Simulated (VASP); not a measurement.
# Si2Mo (I4/mmm) in VASP: electric field gradients with PBE

Aim: the electric field gradients of Si2Mo with PBE.

Program: VASP 6.6.1. These are calculated values, not measurements. Logs are shortened: lines on timing, memory, paths and dates and some standing lists are left out, and cuts for length are marked.

## Step 1: The cell of the first run

The structure is tetragonal, space group I4/mmm (No. 139). The conventional cell has a = 3.200 Å, b = 3.200 Å, c = 7.861 Å, α = 90.00°, β = 90.00°, γ = 90.00°. Within 3.4 Å of Si (site symmetry 4mm) lie 9 Si at 2.60 to 3.20 Å and 5 Mo at 2.61 to 2.63 Å. Mo (site symmetry 4/mmm) has 10 Si at 2.61 to 2.63 Å and 4 Mo at 3.20 Å within 3.4 Å.

## Step 2: Electric field gradients, PBE, non-collinear spin, zero start, spin-orbit coupling

Input file INCAR:

```
PREC     = Accurate       # precision mode
ENCUT    = 520            # plane-wave cutoff, eV
EDIFF    = 1E-8           # SCF threshold, eV
ISMEAR   = -1             # smearing method
SIGMA    = 0.05           # smearing width, eV
LREAL    = False          # projectors in reciprocal space
LASPH    = True           # aspherical terms in the spheres
NELM     = 150            # most SCF steps
ALGO     = Normal         # electronic algorithm
ISIF     = 2              # what is computed and relaxed
LWAVE    = False          # write WAVECAR
LCHARG   = False          # write CHGCAR
MAGMOM   = 0 0 0 0 0 0 0 0 0 # initial moments
LORBIT   = 11             # projections on sites
LSORBIT  = True           # spin-orbit coupling
GGA_COMPAT= False        
LORBMOM  = True         
LMAXMIX  = 4              # l up to which the mixer works
GGA      = PE             # functional
LEFG     = True         
NBANDS   = 35             # bands
KPAR     = 4
```

Input file KPOINTS:

```
regular mesh
0
Gamma
  20 20 20
```

Input file POSCAR:

```
Si2Mo
1.0
   -1.6000000000      1.6000000000      3.9305000000
    1.6000000000     -1.6000000000      3.9305000000
    1.6000000000      1.6000000000     -3.9305000000
Si Mo
2 1
Direct
    0.3349327296      0.3349327296      0.0000000000
    0.6650672704      0.6650672704      0.0000000000
    0.0000000000      0.0000000000      0.0000000000
```

Potentials or basis: VASP PAW PBE potentials, release 64 (Si, Mo_sv).

Run with:

```
$ cat potpaw_PBE.64/Si/POTCAR potpaw_PBE.64/Mo_sv/POTCAR > POTCAR
$ mpirun -np 4 vasp_ncl > vasp.out
```

OUTCAR:

```text
PREC = Accurate
   ENCUT = 520
   EDIFF = 1E-8
   ISMEAR = -1
   LREAL = False
   LASPH = True
   NELM = 150
   ISIF = 2
   LORBIT = 11
   LSORBIT = True
   GGA = PE

 ion  position               nearest neighbor table
   1  0.335  0.335  0.000-   2 2.60   3 2.61   3 2.61   3 2.61   3 2.61   2 2.63   2 2.63   2 2.63
                             2 2.63   3 2.63
   2  0.665  0.665  0.000-   1 2.60   3 2.61   3 2.61   3 2.61   3 2.61   1 2.63   1 2.63   1 2.63
                             1 2.63   3 2.63
   3  0.000  0.000  0.000-   2 2.61   2 2.61   2 2.61   1 2.61   2 2.61   1 2.61   1 2.61   1 2.61
                             1 2.63   2 2.63

  LATTYP: Found a body centered tetragonal cell.
 ALAT       =     3.2000000000
 C/A-ratio  =     2.4565625000

  Lattice vectors:

 A1 = (  -1.6000000000,   1.6000000000,   3.9305000000)
 A2 = (   1.6000000000,  -1.6000000000,   3.9305000000)
 A3 = (   1.6000000000,   1.6000000000,  -3.9305000000)

Analysis of symmetry for initial positions (statically):
=====================================================================
 Subroutine PRICEL returns:
 Original cell was already a primitive cell.

 Routine SETGRP: Setting up the symmetry group for a
 body centered tetragonal supercell.

 Subroutine GETGRP returns: Found 16 space group operations
 (whereof 16 operations were pure point group operations)
 out of a pool of 16 trial point group operations.

The static configuration has the point symmetry D_4h.

Analysis of symmetry for dynamics (positions and initial velocities):
=====================================================================
 Subroutine PRICEL returns:
 Original cell was already a primitive cell.

 Routine SETGRP: Setting up the symmetry group for a
 body centered tetragonal supercell.

 Subroutine GETGRP returns: Found 16 space group operations
 (whereof 16 operations were pure point group operations)
 out of a pool of 16 trial point group operations.

The dynamic configuration has the point symmetry D_4h.

Analysis of structural, dynamic, and magnetic symmetry:
=====================================================================
 Subroutine PRICEL returns:
 Original cell was already a primitive cell.

 Routine SETGRP: Setting up the symmetry group for a
 body centered tetragonal supercell.

 Subroutine GETGRP returns: Found 16 space group operations
 (whereof 16 operations were pure point group operations)
 out of a pool of 16 trial point group operations.

The overall configuration has the point symmetry D_4h.

 Subroutine INISYM returns: Found 16 space group operations
 (whereof 16 operations are pure point group operations),
 and found     1 'primitive' translations

----------------------------------------------------------------------------------------
[... 1103 lines left out ...]
 ion       Cq(MHz)       eta       Q (mb)
----------------------------------------------------------------------
   1      -0.027       0.000       1.000
   2      -0.027       0.000       1.000
   3      -0.137       0.000       1.000
----------------------------------------------------------------------

 orbital moment (x)

 # of ion     p       d       tot
 ----------------------------------------
  1         0.000   0.000   0.000
  2         0.000   0.000   0.000
  3        -0.000   0.000   0.000
 ----------------------------------------
            0.000   0.000   0.000

 orbital moment (y)

 # of ion     p       d       tot
 ----------------------------------------
  1        -0.000   0.000  -0.000
  2         0.000   0.000   0.000
  3         0.000  -0.000  -0.000
 ----------------------------------------
           -0.000  -0.000  -0.000

 orbital moment (z)

 # of ion     p       d       tot
 ----------------------------------------
  1         0.000   0.000   0.000
  2         0.000   0.000   0.000
  3         0.000   0.000   0.000
 ----------------------------------------
            0.000   0.000   0.000

 Spin-Orbit-Coupling matrix elements

 Ion:    1  E_soc:     -0.0005521
 l=   1
     0.0000000    -0.0000827    -0.0001105
    -0.0000827     0.0000000    -0.0000827
    -0.0001105    -0.0000827     0.0000000
 l=   2
     0.0000000     0.0000000     0.0000000     0.0000000     0.0000000
     0.0000000     0.0000000     0.0000000     0.0000000     0.0000000
     0.0000000     0.0000000     0.0000000     0.0000000     0.0000000
     0.0000000     0.0000000     0.0000000     0.0000000     0.0000000
     0.0000000     0.0000000     0.0000000     0.0000000     0.0000000
 l=   3
     0.0000000     0.0000000     0.0000000     0.0000000     0.0000000     0.0000000     0.0000000
     0.0000000     0.0000000     0.0000000     0.0000000     0.0000000     0.0000000     0.0000000
     0.0000000     0.0000000     0.0000000     0.0000000     0.0000000     0.0000000     0.0000000
     0.0000000     0.0000000     0.0000000     0.0000000     0.0000000     0.0000000     0.0000000
[... 29 lines left out ...]
 l=   2
     0.0000000    -0.0005446     0.0000000    -0.0005446    -0.0021588
    -0.0005446     0.0000000    -0.0015605    -0.0006033    -0.0005399
     0.0000000    -0.0015605     0.0000000    -0.0015605     0.0000000
    -0.0005446    -0.0006033    -0.0015605     0.0000000    -0.0005399
    -0.0021588    -0.0005399     0.0000000    -0.0005399     0.0000000
 l=   3
     0.0000000     0.0000000     0.0000000     0.0000000     0.0000000     0.0000000     0.0000000
     0.0000000     0.0000000     0.0000000     0.0000000     0.0000000     0.0000000     0.0000000
     0.0000000     0.0000000     0.0000000     0.0000000     0.0000000     0.0000000     0.0000000
     0.0000000     0.0000000     0.0000000     0.0000000     0.0000000     0.0000000     0.0000000
     0.0000000     0.0000000     0.0000000     0.0000000     0.0000000     0.0000000     0.0000000
     0.0000000     0.0000000     0.0000000     0.0000000     0.0000000     0.0000000     0.0000000
     0.0000000     0.0000000     0.0000000     0.0000000     0.0000000     0.0000000     0.0000000

 total charge

# of ion       s       p       d       tot
------------------------------------------
    1        0.741   0.877   0.000   1.618
    2        0.741   0.877   0.000   1.618
    3        2.285   6.209   4.183  12.676
--------------------------------------------------
tot          3.767   7.963   4.183  15.913

 magnetization (x)

# of ion       s       p       d       tot
------------------------------------------
    1       -0.000   0.000   0.000  -0.000
    2       -0.000   0.000   0.000  -0.000
    3       -0.000   0.000   0.000  -0.000
--------------------------------------------------
tot         -0.000   0.000   0.000  -0.000

 magnetization (y)

# of ion       s       p       d       tot
------------------------------------------
    1        0.000   0.000   0.000   0.000
    2        0.000   0.000   0.000   0.000
    3        0.000   0.000   0.000   0.000
--------------------------------------------------
tot          0.000   0.000   0.000   0.000

 magnetization (z)

# of ion       s       p       d       tot
------------------------------------------
    1        0.000   0.000   0.000   0.000
    2        0.000   0.000   0.000   0.000
    3        0.000   0.000   0.000   0.000
--------------------------------------------------
tot          0.000   0.000   0.000   0.000
```

OSZICAR:

```text
N       E                     dE             d eps       ncg     rms          rms(c)
DAV:   1     0.157036699772E+03    0.15704E+03   -0.11368E+04 45702   0.120E+03
DAV:   2    -0.188058068857E+02   -0.17584E+03   -0.16891E+03 51648   0.333E+02
DAV:   3    -0.241997187779E+02   -0.53939E+01   -0.52786E+01 55999   0.532E+01
DAV:   4    -0.242589449245E+02   -0.59226E-01   -0.59049E-01 53187   0.554E+00
DAV:   5    -0.242595905039E+02   -0.64558E-03   -0.64525E-03 54936   0.577E-01    0.215E+01
DAV:   6    -0.235157082090E+02    0.74388E+00   -0.36955E+00 49788   0.160E+01    0.469E+00
DAV:   7    -0.233919140338E+02    0.12379E+00   -0.52709E-01 48462   0.591E+00    0.448E+00
DAV:   8    -0.233573112737E+02    0.34603E-01   -0.70734E-02 51555   0.231E+00    0.604E-01
DAV:   9    -0.233567070881E+02    0.60419E-03   -0.26951E-03 54990   0.374E-01    0.324E-01
DAV:  10    -0.233565726092E+02    0.13448E-03   -0.19647E-04 51682   0.129E-01    0.171E-01
DAV:  11    -0.233565808500E+02   -0.82408E-05   -0.12276E-04 56627   0.102E-01    0.388E-02
DAV:  12    -0.233565736112E+02    0.72388E-05   -0.48458E-05 49702   0.594E-02    0.161E-02
DAV:  13    -0.233565728895E+02    0.72171E-06   -0.46978E-06 49158   0.195E-02    0.356E-03
DAV:  14    -0.233565725612E+02    0.32834E-06   -0.30048E-07 51494   0.524E-03    0.108E-03
DAV:  15    -0.233565725248E+02    0.36439E-07   -0.18820E-08 47141   0.109E-03    0.266E-04
DAV:  16    -0.233565725025E+02    0.22230E-07   -0.13795E-09 26851   0.377E-04    0.909E-05
DAV:  17    -0.233565724979E+02    0.46311E-08   -0.20173E-10 25669   0.155E-04
   1 F= -.23356572E+02 E0= -.23355617E+02  d E =-.191052E-02  mag=    -0.0000     0.0000     0.0000
```

stdout:

```text
POSCAR found type information on POSCAR SiMo
 POSCAR found :  2 types and       3 ions
 scaLAPACK will be used
 LDA part: xc-table for (Slater+PW92), standard interpolation
 POSCAR, INCAR and KPOINTS ok, starting setup
 FFT: planning ... GRIDC
 FFT: planning ... GRID_SOFT
 FFT: planning ... GRID
 WAVECAR not read
 entering main loop
ion   1

ion   2

ion   3
```

Wall time 12 min (4 MPI ranks of Intel Xeon 6975P-C (Granite Rapids), shared host); peak memory 1.3 GiB.

Results:

| Quantity | Value |
| --- | --- |
| Free energy | -23.3566 eV |
| Pressure | 2.7 GPa |
| Largest force | 0.004 eV/Å |
| Net moment | 0.00 μB per cell |
| Largest electric field gradient by atom | Si -11.0; Mo -56.8 V/Å² |
| Valence electrons inside the program's atomic spheres | Si 1.62; Mo 12.68 |

Forces in eV/Å, atoms in the order of the input:
```
Si   0.000  0.000 -0.004
Si   0.000  0.000  0.004
Mo   0.000  0.000  0.000
```

Stress tensor (GPa, compression positive):
```
3.05 0.00 0.00
0.00 3.05 0.00
0.00 0.00 1.88
```

Moments on the atoms (μB; x, y, z):
```
Si  0.00 0.00 0.00
Si  0.00 0.00 0.00
Mo  0.00 0.00 0.00
```

Electric field gradients, principal values (V/Å²):
```
atom   least  middle  greatest (by size)
1 Si   5.484   5.484             -10.968
2 Si   5.484   5.484             -10.968
3 Mo  28.415  28.416             -56.831
```

Caveat: without QUAD_EFG the Cq values of the log hold for a quadrupole moment of 1 mb, not for the nuclei.
